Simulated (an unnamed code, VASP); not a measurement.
Two plane-wave programs on SnGeTe2

```
CELL_PARAMETERS angstrom
4.40293 0.00000 0.00000
0.00000 4.40293 0.00000
0.00000 0.00000 6.22418
ATOMIC_POSITIONS crystal
Sn 0.50000 0.50000 0.50000
Ge 0.00000 0.00000 0.00000
Te 0.00000 0.00000 0.50000
Te 0.50000 0.50000 0.00000
```

Alike in both runs: functional PBE; k mesh 10 × 10 × 8; occupations gaussian, width 0.1 eV; no spin polarisation.

The unnamed code relaxed the structure, and its values are those at the end. VASP's run is a single point on that final structure, the one shown.

```csv
,VASP,unnamed code
version,VASP 6.6.1,unnamed code
potentials or method,"VASP PAW PBE potentials, release 64 (Sn_d, Ge_d, Te), cutoff 520 eV","scalar-relativistic, plane waves, PAW"
valence electrons in the cell,40,60
```

```tsv
	VASP	unnamed code	unnamed code less VASP
pressure (GPa)	-0.1	0.0	+0.02
```

The functional is the same, so the differences come from potentials, cutoffs and numerics. VASP's potentials hold 40 valence electrons a cell and the unnamed code's 60, so a difference there can come from the potentials and not from the codes.

Neither program's run includes spin-orbit coupling.

Cost of the runs:

|  | unnamed code | VASP |
| --- | --- | --- |
| wall time | 74 s | not given |
| run on | 1 thread | 1 core |
| processor | Intel Xeon Platinum 8488C (Sapphire Rapids) | AMD EPYC 7R43 (Zen 3) |
| launch command | `dft run input.yaml --threads 1 --pin off --max-ram 2560MiB --backend cpu --events-out ev --progress --plain --runs-dir out` | `mpirun -np 1 vasp_std > vasp.out` |

Each run was timed once on a host shared with other jobs, which can slow it. The unnamed code's time covers its whole relaxation, of 4 steps. The unnamed code was a development build. These times show the scale of the cost.
